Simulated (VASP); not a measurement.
**AgS: single point with r2SCAN**

The system is AgS.

```xyz
2
Lattice="0.0000 2.6414 2.6414 2.6414 0.0000 2.6414 2.6414 2.6414 0.0000" Properties=species:S:1:pos:R:3 pbc="T T T"
Ag    0.0000    0.0000    0.0000
S     2.6414    2.6414    2.6414
```

| Quantity | Value |
| --- | --- |
| Program | VASP 6.6.1 |
| Task | single point |
| Functional | r2SCAN |
| Potentials or basis | VASP PAW PBE potentials, release 64 (Ag, S) |
| Cutoff | 520 eV |
| k mesh | 18 × 18 × 18 |
| Occupations | gaussian, width 0.1 eV |
| Spin | no spin polarisation |

| Property | Result |
| --- | --- |
| Pressure | -1.7 GPa |
| Band gap on the k mesh | zero (an odd number of electrons rules out a gap without spin polarisation) |

Levels at points of the mesh, in eV from the Fermi level:
| k point | band 5 | band 6 | band 7 | band 8 | band 9 | band 10 | band 11 | band 12 | band 13 | band 14 |
| --- | --- | --- | --- | --- | --- | --- | --- | --- | --- | --- |
| (0.00, 0.00, 0.00) | -4.13 | -4.13 | -1.08 | -1.08 | -1.08 | 3.10 | 10.79 | 10.79 | 10.79 | 12.36 |
| (0.50, 0.00, 0.00) | -3.64 | -3.64 | -2.84 | 1.07 | 1.07 | 4.65 | 7.39 | 7.39 | 9.80 | 13.96 |
| (0.50, 0.50, 0.00) | -3.50 | -3.50 | -2.86 | -2.48 | -2.48 | 2.32 | 7.63 | 11.77 | 14.10 | 14.10 |

It took 2.7 min on 1 thread of Intel(R) Xeon(R) 6975P-C (Granite Rapids), with other jobs on the host, peak memory 0.24 GiB.

Caveat: the PAW data sets were made with another functional, which shifts forces and pressure a little; an odd number of electrons without spin polarisation forces a metal; a magnetic or distorted state may lie lower.
